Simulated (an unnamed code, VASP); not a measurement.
LiSe3 in VASP and in the unnamed code

```xyz
4
Lattice="3.7582 0.0000 0.0000 -1.8791 3.2547 0.0000 0.0000 0.0000 7.7808" Properties=species:S:1:pos:R:3 pbc="T T T"
Li    0.0000    0.0000    3.8904
Se    1.8791    1.0849    5.3026
Se    1.8791    1.0849    2.4783
Se    1.8791    1.0849    0.0000
```

Alike in both runs: task relaxation of cell and atoms; functional PBE; k mesh 12 × 12 × 6; occupations gaussian, width 0.1 eV; no spin polarisation.

|  | VASP | unnamed code |
| --- | --- | --- |
| version | VASP 6.6.1 | unnamed code |
| potentials or method | VASP PAW PBE potentials, release 64 (Li_sv, Se) | scalar-relativistic, plane waves, PAW |
| plane-wave cutoff (eV) | 600 | 420 |
| valence electrons in the cell | 21 | 51 |

|  | VASP | unnamed code | unnamed code less VASP |
| --- | --- | --- | --- |
| gap on the k mesh at the Fermi level, each at its own relaxed structure (eV) | none | none | - |
| relaxed volume (Å³/atom) | 25.41 | 25.41 | +0.003 |
| relaxed length of the cell vector where the two differ most in proportion (Å) | 7.472 | 7.468 | -0.0040 |

A gap of «none» marks a metal or a gap that the smearing closes. VASP's potentials hold 21 valence electrons a cell and the unnamed code's 51, so a difference there can come from the potentials and not from the codes.

Noted on VASP's run: the cutoff is under 1.25 times that of the potentials, so the pressure is a little rough.

Cost of the runs:

- unnamed code: 117 s of wall time on 1 thread of an AMD EPYC 7B13 (Zen 3), started by `dft run input.yaml --threads 1 --pin off --max-ram 2560MiB --backend cpu --events-out ev --progress --plain --runs-dir out`.

Each run was timed once on a shared host, so it is rough. The unnamed code's time covers its whole relaxation, of 7 steps. The unnamed code was a development build. These times show the scale of the cost.
